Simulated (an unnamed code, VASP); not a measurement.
## One calculation of LiNbO3, two programs

INCAR

```
PREC = Accurate ; ENCUT = 520
EDIFF = 1E-6 ; ISMEAR = 0
SIGMA = 0.05 ; LREAL = F
LASPH = T ; NELM = 80
ALGO = Normal ; ISIF = 2
LWAVE = F ; LCHARG = T
GGA = PE ; LELF = T
LVHAR = T ; NBANDS = 45
```

The input KPOINTS:

```
Automatic mesh
0
Gamma
  6 6 6
```

File POSCAR:

```
LiNbO3
1.0
    2.5948427099      1.3295931592      4.6721811297
   -2.5948427099      1.3295931592      4.6721811297
    0.0000000000     -2.6591863183      4.6721811297
Li Nb O
2 2 6
Direct
    0.2816289705      0.2816289705      0.2816289705
    0.7816289705      0.7816289705      0.7816289705
    0.0004207091      0.0004207091      0.0004207091
    0.5004207091      0.5004207091      0.5004207091
    0.1105883052      0.3579662670      0.7210657481
    0.7210657481      0.1105883052      0.3579662670
    0.3579662670      0.7210657481      0.1105883052
    0.2210657481      0.8579662670      0.6105883052
    0.8579662670      0.6105883052      0.2210657481
    0.6105883052      0.2210657481      0.8579662670
```

Input for the unnamed code:

```yaml
crystal:
  lattice:
    - [2.5948427099, 1.3295931592, 4.6721811297]
    - [-2.5948427099, 1.3295931592, 4.6721811297]
    - [0.0, -2.6591863183, 4.6721811297]
  atoms:
    - { symbol: Li, position: [0.2816289705, 0.2816289705, 0.2816289705] }
    - { symbol: Li, position: [0.7816289705, 0.7816289705, 0.7816289705] }
    - { symbol: Nb, position: [0.0004207091, 0.0004207091, 0.0004207091] }
    - { symbol: Nb, position: [0.5004207091, 0.5004207091, 0.5004207091] }
    - { symbol: O, position: [0.1105883052, 0.357966267, 0.7210657481] }
    - { symbol: O, position: [0.7210657481, 0.1105883052, 0.357966267] }
    - { symbol: O, position: [0.357966267, 0.7210657481, 0.1105883052] }
    - { symbol: O, position: [0.2210657481, 0.857966267, 0.6105883052] }
    - { symbol: O, position: [0.857966267, 0.6105883052, 0.2210657481] }
    - { symbol: O, position: [0.6105883052, 0.2210657481, 0.857966267] }
basis:
  ecutwfc: 420
kpoints:
  mp_grid: { grid: [6, 6, 6] }
hamiltonian:
  xc: pbe
scf:
  occupations: { method: gaussian, width: 0.05 }
output:
  forces: true
  stress: true
  eigenvalues: true
```

Change from the starting cell: strain -0.1125 x Voigt [0, 1, 0, 0, 0, 0], atoms carried along.

Alike in both runs: task single point; functional PBE; k mesh 6 × 6 × 6; occupations gaussian, width 0.05 eV; no spin polarisation.

|  | VASP | unnamed code |
| --- | --- | --- |
| version | VASP 6.6.1 | unnamed code |
| potentials or method | VASP PAW PBE potentials, release 64 (Li_sv, Nb_sv, O), cutoff 520 eV | scalar-relativistic, plane waves, PAW |
| valence electrons in the cell | 68 | 68 |

```csv
,VASP,unnamed code,unnamed code less VASP
gap on the k mesh at the Fermi level (eV),3.81,3.82,+0.014
least direct gap on the mesh (eV),3.81,3.83,+0.013
rms of the force components (eV/Å),1.498,1.478,-0.0198
```

Atom by atom the forces differ by 0.029 eV/Å (rms over components). The functional is the same, so the differences come from potentials, cutoffs and numerics.

Noted on VASP's run: the cutoff is short for stress, so the pressure is rough.

Time and hardware:

|  | unnamed code | VASP |
| --- | --- | --- |
| wall time | 26 s | not given |
| run on | 2 threads | 1 core |
| processor | Intel Xeon at 2.5 GHz (Skylake/Cascade Lake) | Intel Xeon 6975P-C |
| launch command | `dft run input.yaml --threads 2 --pin off --max-ram 5120MiB --backend cpu --events-out ev --progress --plain --runs-dir out` | `mpirun -np 1 vasp_std > vasp.out` |

Each run was timed once on a shared host, so it is rough. A run may also have computed things that aren't shown. The unnamed code was a development build. These times show the scale of the cost.
